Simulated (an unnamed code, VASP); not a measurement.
## One calculation of In, two programs

```xyz
2
Lattice="3.3355 0.0000 0.0000 -1.6677 2.8886 0.0000 0.0000 0.0000 5.5091" Properties=species:S:1:pos:R:3 pbc="T T T"
In    0.0000    1.9257    1.3773
In    1.6677    0.9629    4.1319
```

Alike in both runs: task single point; functional r2SCAN; k mesh 12 × 12 × 6; occupations gaussian, width 0.05 eV; no spin polarisation.

|  | VASP | unnamed code |
| --- | --- | --- |
| version | VASP 6.6.1 | unnamed code |
| potentials or method | VASP PAW PBE potentials, release 64 (In_d) | scalar-relativistic, plane waves, PAW |
| plane-wave cutoff (eV) | 550 | 500 |
| valence electrons in the cell | 26 | 26 |

```tsv
	VASP	unnamed code	unnamed code less VASP
gap on the k mesh at the Fermi level (eV)	none	none	-
pressure (GPa)	-0.2	-0.2	+0.03
traceless stress, the component that is largest in VASP (GPa)	-0.10	-0.10	-0.002
```

VASP's potentials were made for PBE, not for r2SCAN. A gap of «none» marks a metal or a gap that the smearing closes. With one functional, cell and mesh, what is left measures potentials, basis and numerics.

Cost of the runs:

|  | VASP | unnamed code |
| --- | --- | --- |
| wall time | not given | 28 s |
| run on | 1 core | 1 thread |
| processor | Intel Xeon 8259CL | Arm Neoverse N1 |
| launch command | `mpirun -np 1 vasp_std > vasp.out` | `dft run input.yaml --threads 1 --pin off --max-ram 2560MiB --backend cpu --events-out ev --progress --plain --runs-dir out` |

Each run was timed once on a host shared with other jobs, which can slow it. A time includes anything else that the run computed. The unnamed code was a development build.
